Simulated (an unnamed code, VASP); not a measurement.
## GdSeO: VASP beside the unnamed code

```
Gd Se O
1.0
     4.12499    0.00000    0.00000
     0.00000    4.12499    0.00000
     0.00000    0.00000    6.95292
Gd Se O
2 2 2
Direct
  0.25000 0.25000 0.15124
  0.75000 0.75000 0.84876
  0.25000 0.25000 0.55798
  0.75000 0.75000 0.44202
  0.75000 0.25000 0.00000
  0.25000 0.75000 0.00000
```

Alike in both runs: functional PBE; k mesh 5 × 5 × 3; collinear spin; Hubbard terms Gd f U = 7.02 eV, J = 0.41 eV.

The unnamed code relaxed the structure, and its values are those at the end. VASP's run is a single point on that final structure, the one shown.

```csv
,VASP,unnamed code
version,VASP 6.6.1,unnamed code
potentials or method,"VASP PAW PBE potentials, release 64 (Gd, Se, O)",PAW plane waves
plane-wave cutoff (eV),600,420
occupations,"fermi-dirac, width 0.1 eV",fermi-dirac
valence electrons in the cell,60,80
```

The unnamed code gave:

* gap on the k mesh at the Fermi level (eV): none
* pressure (GPa): 0.0
* rms of the force components (eV/Å): 0.001
* net moment per atom (μB): 0.00
* size of the moment on the site where the two differ most (μB): 0.00

Problem. Which values does VASP return?

Solution. gap on the k mesh at the Fermi level (eV): none; pressure (GPa): 0.1; rms of the force components (eV/Å): 0.006; net moment per atom (μB): 2.34; size of the moment on the site where the two differ most (μB): 0.04.

The net moments are unlike, so the other rows may belong to different states. Site moments also hang on the region over which each program counts them. The programs project onto different local orbitals, so the same U acts differently, and such runs can settle in different states. A gap of «none» marks a metal or a gap that the smearing closes. VASP's potentials hold 60 valence electrons a cell and the unnamed code's 80, so a difference there can come from the potentials and not from the codes. The unnamed code's warnings: end state compared, filled band counts differ across k points.

Neither program's run includes spin-orbit coupling.
